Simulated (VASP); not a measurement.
Wanted: the native input for a VASP 6.6.1 run.

```yaml
Task: single point
Functional: PBE
Potentials_or_basis: VASP PAW PBE potentials, release 64 (Na_pv, W_sv)
Cutoff: 500 eV
k_mesh: 16 × 16 × 16
Occupations: gaussian, width 0.1 eV
Spin: no spin polarisation
Dipole_correction: no
Further_INCAR_settings: ALGO = Normal; EDIFF = 1e-06; NBANDS = 18
```

The structure of NaW lies in POSCAR:

```
NaW
1.0
    0.0000000000      3.1614475018      3.1614475018
    3.1614475018      0.0000000000      3.1614475018
    3.1614475018      3.1614475018      0.0000000000
Na W
1 1
Direct
    0.0000000000      0.0000000000      0.0000000000
    0.2500000000      0.2500000000      0.2500000000
```

The input as run:

INCAR

```
SYSTEM = NaW
PREC = Accurate ; ENCUT = 500
EDIFF = 1E-6 ; ISMEAR = 0
SIGMA = 0.1 ; LREAL = .False.
LASPH = .True. ; NELM = 120
ALGO = Normal ; ISIF = 2
LWAVE = .False. ; LCHARG = .False.
GGA = PE ; NBANDS = 18
GGA_COMPAT = .False.
```

KPOINTS

```
Automatic mesh
0
Gamma
  16 16 16
  0 0 0
```

Potentials or basis: VASP PAW PBE potentials, release 64 (Na_pv, W_sv).

Run with:

```bash
$ cat potpaw_PBE.64/Na_pv/POTCAR potpaw_PBE.64/W_sv/POTCAR > POTCAR
$ mpirun -np 1 vasp_std > vasp.out
```

Results of the run:

```yaml
Pressure: 0.0 GPa
Band_gap_on_the_k_mesh: zero (an odd number of electrons rules out a gap without spin polarisation)
```

Caveat: spin-orbit coupling is left out, which moves the levels of the heavy elements.

Wall time 2.6 min on 1 thread of Intel(R) Xeon(R) Processor (Emerald Rapids), with other jobs on the host, peak memory 0.3 GiB.
